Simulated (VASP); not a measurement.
A run of VASP 6.6.1 is set up as follows.

Contents of POSCAR:

```
MgSe
1.0
    2.7908250525      2.7908250525      0.0000000000
   -2.7908250525      2.7908250525      0.0000000000
    0.0000000000      2.7908250525      2.7032697567
Mg Se
1 1
Direct
    0.0000000000      0.0000000000      0.0000000000
    0.5000000000      0.5000000000      0.0000000000
```

File INCAR.step1:

```
SYSTEM = MgSe
PREC = Accurate
ENCUT = 660
ISMEAR = 0
SIGMA = 0.01
LREAL = .FALSE.
LASPH = .TRUE.
NELM = 120
NBANDS = 11
GGA = PE
ALGO = Normal
EDIFF = 1E-5
LWAVE = .TRUE.
LCHARG = .FALSE.
GGA_COMPAT = .FALSE.
```

INCAR.step2

```
SYSTEM = MgSe
PREC = Accurate
ENCUT = 660
EDIFF = 1E-6
ISMEAR = 0
SIGMA = 0.01
LREAL = .FALSE.
LASPH = .TRUE.
NELM = 120
ALGO = Normal
ISIF = 2
LWAVE = .FALSE.
LCHARG = .FALSE.
METAGGA = R2SCAN
LMIXTAU = .TRUE.
NBANDS = 11
ISTART = 1
GGA_COMPAT = .FALSE.
```

The input KPOINTS:

```
regular mesh
0
G
  8 8 8
  0 0 0
```

Potentials or basis: VASP PAW PBE potentials, release 64 (Mg, Se).

Launch:

```sh
$ cat potpaw_PBE.64/Mg/POTCAR potpaw_PBE.64/Se/POTCAR > POTCAR
$ cp INCAR.step1 INCAR
$ mpirun -np 1 vasp_std > vasp.out
$ cp INCAR.step2 INCAR
$ mpirun -np 1 vasp_std > vasp.out
```

Question: Predict the band gap on the k mesh.

Answer: 2.25 eV (least direct gap 3.16 eV).

Question: What does it give for the pressure?

Answer: -1.9 GPa.

Stress tensor (GPa, compression positive):
```
-2.74  0.00  0.00
 0.00 -2.74  0.00
 0.00  0.00 -0.28
```

Caveat: the cell differs from its parent crystal (in-plane strain +0.02); the PAW data sets were made with another functional, which shifts forces and pressure a little. A k mesh can miss the band edges.

Run time: the r2SCAN single point behind this (2 atoms in its input) took 56 s (wall time) on one MPI rank of Intel Xeon 6975P-C (Granite Rapids). The host was shared with other jobs, which can slow a run.
